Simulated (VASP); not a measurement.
Write the native input for VASP 6.6.1 that does the following.

```yaml
Task: electric field gradients
Functional: PBE
Potentials_or_basis: VASP PAW PBE potentials, release 64 (Ag, Cl)
Cutoff: 520 eV
k_mesh: 9 × 9 × 8
Occupations: fermi-dirac, width 0.03 eV
Spin: no spin polarisation
Dipole_correction: no
Further_INCAR_settings: ALGO = Normal; EDIFF = 1e-08; NBANDS = 26
```

The structure of AgCl lies in POSCAR:

```
AgCl
1.0
    1.9083278971     -5.6677271405      0.0000000000
    1.9083278971      5.6677271405      0.0000000000
    0.0000000000      0.0000000000      3.9240373500
Ag Cl
2 2
Direct
    0.3965554000      0.6034446000      0.7500000000
    0.6034446000      0.3965554000      0.2500000000
    0.8654487300      0.1345512700      0.2500000000
    0.1345512700      0.8654487300      0.7500000000
```

This cell differs from its parent crystal: equal xx and yy strain of +2 %.

One way to write it, as run:

INCAR

```
SYSTEM = AgCl
ALGO = Normal
EDIFF = 1E-8
ENCUT = 520
GGA = PE
ISIF = 2
ISMEAR = -1
LASPH = .TRUE.
LCHARG = .FALSE.
LEFG = .TRUE.
LREAL = .FALSE.
LWAVE = .FALSE.
NBANDS = 26
NELM = 100
PREC = Accurate
SIGMA = 0.03
```

KPOINTS

```
k-points
0
G
  9 9 8
  0 0 0
```

Potentials or basis: VASP PAW PBE potentials, release 64 (Ag, Cl).

The run is started by

```bash
$ cat potpaw_PBE.64/Ag/POTCAR potpaw_PBE.64/Cl/POTCAR > POTCAR
$ mpirun -np 1 vasp_std > vasp.out
```

It gave:

| Item | Value |
| --- | --- |
| Pressure | -0.3 GPa |
| Largest force | 0.037 eV/Å |
| Band gap on the k mesh | 0.49 eV (least direct gap 1.92 eV) |
| Largest electric field gradient by atom | Ag +52.7; Cl -57.7 V/Å² |

Caveat: the cell differs from its parent crystal (equal xx and yy strain of +2 %); semilocal functionals underestimate gaps, and a narrow one can read as zero; without QUAD_EFG the Cq values of the log hold for a quadrupole moment of 1 mb, not for the nuclei.

Run time: 5 min on 1 thread of Intel(R) Xeon(R) Platinum 8259CL CPU @ 2.50GHz (Skylake/Cascade Lake) (shared host), peak memory 0.39 GiB.
